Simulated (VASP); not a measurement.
Set up this calculation in VASP 6.6.1, as the native input.

- Task: single point
- Functional: r2SCAN
- Potentials or basis: VASP PAW PBE potentials, release 64 (In_d, P)
- Cutoff: 550 eV
- k mesh: 8 × 8 × 8
- Occupations: tetrahedron
- Spin: no spin polarisation
- Dipole correction: no
- Further INCAR settings: ALGO = Normal; EDIFF = 1e-06; NBANDS = 16

InP:

```
CELL_PARAMETERS angstrom
0.00000 2.93951 2.93951
2.93951 0.00000 2.93951
2.93951 2.93951 0.00000
ATOMIC_POSITIONS crystal
In 0.00000 0.00000 0.00000
P 0.25000 0.25000 0.25000
```

The input as run:

POSCAR

```
InP
1.0
    0.0000000000      2.9395121605      2.9395121605
    2.9395121605      0.0000000000      2.9395121605
    2.9395121605      2.9395121605      0.0000000000
In P
1 1
Direct
    0.0000000000      0.0000000000      0.0000000000
    0.2500000000      0.2500000000      0.2500000000
```

INCAR.step1

```
SYSTEM = InP
PREC = Accurate
ENCUT = 550
ISMEAR = -5
SIGMA = 0.02
LREAL = .False.
LASPH = .True.
NELM = 120
NBANDS = 16
GGA = PE
ALGO = Normal
EDIFF = 1E-5
LWAVE = .True.
LCHARG = .False.
GGA_COMPAT = .False.
```

INCAR.step2

```
SYSTEM = InP
PREC = Accurate
ENCUT = 550
EDIFF = 1E-6
ISMEAR = -5
SIGMA = 0.02
LREAL = .False.
LASPH = .True.
NELM = 120
ALGO = Normal
ISIF = 2
LWAVE = .False.
LCHARG = .False.
METAGGA = R2SCAN
LMIXTAU = .True.
NBANDS = 16
ISTART = 1
GGA_COMPAT = .False.
```

KPOINTS

```
regular mesh
0
Gamma
  8 8 8
  0 0 0
```

Potentials or basis: VASP PAW PBE potentials, release 64 (In_d, P).

Run with:

```sh
$ cat potpaw_PBE.64/In_d/POTCAR potpaw_PBE.64/P/POTCAR > POTCAR
$ cp INCAR.step1 INCAR
$ mpirun -np 1 vasp_std > vasp.out
$ cp INCAR.step2 INCAR
$ mpirun -np 1 vasp_std > vasp.out
```

It gave:

| Item | Value |
| --- | --- |
| Pressure | 0.9 GPa |
| Band gap on the k mesh | 1.12 eV |

Caveat: the PAW data sets were made with another functional, which shifts forces and pressure a little; spin-orbit coupling is left out, which moves the levels of the heavy elements.

It took 63 s on 1 thread of Intel Xeon 8481C, with other jobs on the host, peak memory 0.19 GiB.
